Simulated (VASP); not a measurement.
A run of VASP 6.6.1 is set up as follows.

The input INCAR:

```
SYSTEM = CmTe
ALGO = Normal
EDIFF = 1E-6
ENCUT = 520
GGA = PE
ISIF = 2
ISMEAR = 0
ISPIN = 2
LASPH = .TRUE.
LCHARG = .FALSE.
LDAU = .TRUE.
LDAUJ = 0 0
LDAUL = 3 -1
LDAUPRINT = 1
LDAUTYPE = 2
LDAUU = 1 0
LMAXMIX = 6
LORBIT = 11
LREAL = .FALSE.
LWAVE = .FALSE.
MAGMOM = 7 0
NBANDS = 23
NELM = 150
PREC = Accurate
SIGMA = 0.05
```

KPOINTS

```
k-points
0
G
  5 5 5
  0 0 0
```

Contents of POSCAR:

```
CmTe
1.0
    4.1657711370      0.0000000027      0.0000000000
   -2.0828855708      3.6076636296      0.0000000000
    0.0000000000      0.0000000000      4.1620909910
Cm Te
1 1
Direct
    0.0000000000      0.0000000000      0.0000000000
    0.6666666667      0.3333333333      0.5000000000
```

Potentials or basis: VASP PAW PBE potentials, release 64 (Cm, Te).

Run with:

```bash
$ cat potpaw_PBE.64/Cm/POTCAR potpaw_PBE.64/Te/POTCAR > POTCAR
$ mpirun -np 1 vasp_std > vasp.out
```

Problem. What does it give for the pressure?

Solution. -0.2 GPa.

Problem. What does it give for the net moment?

Solution. 7.85 μB per cell.

Problem. What does it give for the site moments?

Solution. Cm +7.12; Te -0.06 μB.

Stress tensor (GPa, compression positive):
```
-0.24  0.00  0.00
 0.00 -0.24  0.00
 0.00  0.00 -0.03
```

Caveat: the magnetic or orbital state may not be the lowest; the U is typed as a test and isn't derived for this compound.

Run time: the PBE+U single point behind this (2 atoms in its input) needed 52 s of wall time on one MPI rank of Intel Xeon Platinum 8559C (Emerald Rapids). The host was shared with other jobs, which can slow a run.
